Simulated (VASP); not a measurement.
## Fe: single point with RPBE

The system is Fe.

```
Fe
1.0
     0.00000    2.42511    2.42511
     2.42511    0.00000    2.42511
     2.42511    2.42511    0.00000
Fe
2
Direct
  0.12500 0.12500 0.12500
  0.87500 0.87500 0.87500
```

This isn't the form of Fe at room conditions, which is bcc.

| Property | Result |
| --- | --- |
| Program | VASP 6.6.1 |
| Task | single point |
| Functional | RPBE |
| Potentials or basis | VASP PAW PBE potentials, release 64 (Fe_sv) |
| Cutoff | 690 eV |
| k mesh | 12 × 12 × 12 |
| Occupations | fermi-dirac, width 0.1 eV |
| Spin | no spin polarisation |
| Dipole correction | no |
| Further INCAR settings | ALGO = Normal; EDIFF = 1e-06; NBANDS = 23 |

```json
{"Pressure": "5.2 GPa", "Band gap on the k mesh": "zero (bands 16 and 17 overlap by 0.68 eV)"}
```

Levels at points of the mesh, in eV from the Fermi level:
```csv
k point,band 13,band 14,band 15,band 16,band 17,band 18,band 19,band 20
"(0.00, 0.00, 0.00)",-2.50,-2.50,-0.40,-0.40,-0.40,1.27,1.27,14.36
"(0.50, 0.00, 0.00)",-2.52,-2.52,-1.15,0.17,0.17,1.01,1.01,2.53
"(0.50, 0.50, 0.00)",-1.41,-1.41,-0.75,-0.75,1.22,1.22,2.76,2.76
```

It took 99 s on 1 thread of Intel(R) Xeon(R) Platinum 8375C CPU @ 2.90GHz (Ice Lake) (shared host), peak memory 0.2 GiB.

Caveat: the cell stands under pressure; the PAW data sets were made with another functional, which shifts forces and pressure a little; the run has no spin polarisation. Spin polarisation is off, so any magnetic state and its effect on volume and gap are missing.
